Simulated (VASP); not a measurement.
Here is a VASP 6.6.1 calculation.

The input INCAR:

```
SYSTEM = Nb
  ALGO = Normal
  EDIFF = 1E-7
  EDIFFG = -0.04
  ENCUT = 500
  GGA = PS
  GGA_COMPAT = .False.
  IBRION = 2
  ISIF = 3
  ISMEAR = 0
  LASPH = .True.
  LCHARG = .False.
  LREAL = .False.
  LWAVE = .False.
  NELM = 120
  NELMIN = 4
  NSW = 90
  PREC = Accurate
  SIGMA = 0.1
```

The input KPOINTS:

```
k-points
0
Gamma
  6 6 6
  0 0 0
```

POSCAR

```
Nb
1.0
    1.5776826217      0.9108754863      2.0373075429
   -1.5776826217      0.9108754863      2.0373075429
    0.0000000000     -1.8217509726      2.0373075429
Nb
1
Direct
    0.0000000000      0.0000000000      0.0000000000
```

Potentials or basis: VASP PAW PBE potentials, release 64 (Nb_sv).

Command:

```console
$ cat potpaw_PBE.64/Nb_sv/POTCAR > POTCAR
$ mpirun -np 1 vasp_std > vasp.out
```

Task: What does it give for the relaxed cell?

Result: a = 2.788 Å, b = 2.788 Å, c = 2.788 Å, α = 68.36°, β = 68.36°, γ = 68.36°.

Task: Estimate the space group after relaxing (to 0.05 Å).

Result: R-3m (No. 166).

Final structure:
```
CELL_PARAMETERS angstrom
1.56629 0.90430 2.12193
-1.56629 0.90430 2.12193
0.00000 -1.80859 2.12193
ATOMIC_POSITIONS crystal
Nb 0.00000 0.00000 0.00000
```

Caveat: the k points lie up to 0.42 Å⁻¹ apart in the final cell.

Time and hardware: the PBEsol cell relaxation behind this took 24 s of wall time on one MPI rank of Intel Xeon Platinum 8488C (Sapphire Rapids). The host was shared with other jobs, which can slow a run.
